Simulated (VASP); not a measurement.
A run of VASP 6.6.1:

The input INCAR:

```
SYSTEM = TaRu
ALGO     = Normal         ! electronic algorithm
EDIFF    = 1E-7           ! SCF threshold, eV
EDIFFG   = -0.002         ! ionic threshold
ENCUT    = 500            ! plane-wave cutoff, eV
GGA      = PS             ! functional
GGA_COMPAT= .FALSE.      
IBRION   = 2              ! ionic algorithm
ISIF     = 3              ! what is computed and relaxed
ISMEAR   = -1             ! smearing method
LASPH    = .TRUE.         ! aspherical terms in the spheres
LCHARG   = .FALSE.        ! write CHGCAR
LREAL    = .FALSE.        ! projectors in reciprocal space
LWAVE    = .FALSE.        ! write WAVECAR
NELM     = 120            ! most SCF steps
NELMIN   = 4            
NSW      = 100            ! ionic steps
PREC     = Accurate       ! precision mode
SIGMA    = 0.05           ! smearing width, eV
```

Contents of KPOINTS:

```
k-points
0
G
  10 10 10
  0 0 0
```

File POSCAR:

```
TaRu
1.0
    3.0530000000      0.0000000000      0.0000000000
    0.0000000000      3.0530000000      0.0000000000
    0.0000000000      0.0000000000      3.3890000000
Ta Ru
1 1
Direct
    0.5000000000      0.5000000000      0.5000000000
    0.0000000000      0.0000000000      0.0000000000
```

Potentials or basis: VASP PAW PBE potentials, release 64 (Ta_pv, Ru_pv).

Launch:

```sh
$ cat potpaw_PBE.64/Ta_pv/POTCAR potpaw_PBE.64/Ru_pv/POTCAR > POTCAR
$ mpirun -np 1 vasp_std > vasp.out
```

Hardware: 1 thread of Intel Xeon 8481C, on a shared host.

Question: How long does it take, and how much memory?

Answer: Run time: 2.7 min on 1 thread of Intel Xeon 8481C, on a shared host, peak memory 0.2 GiB. Counts: scf iterations 60, k points 126, ion steps 7.
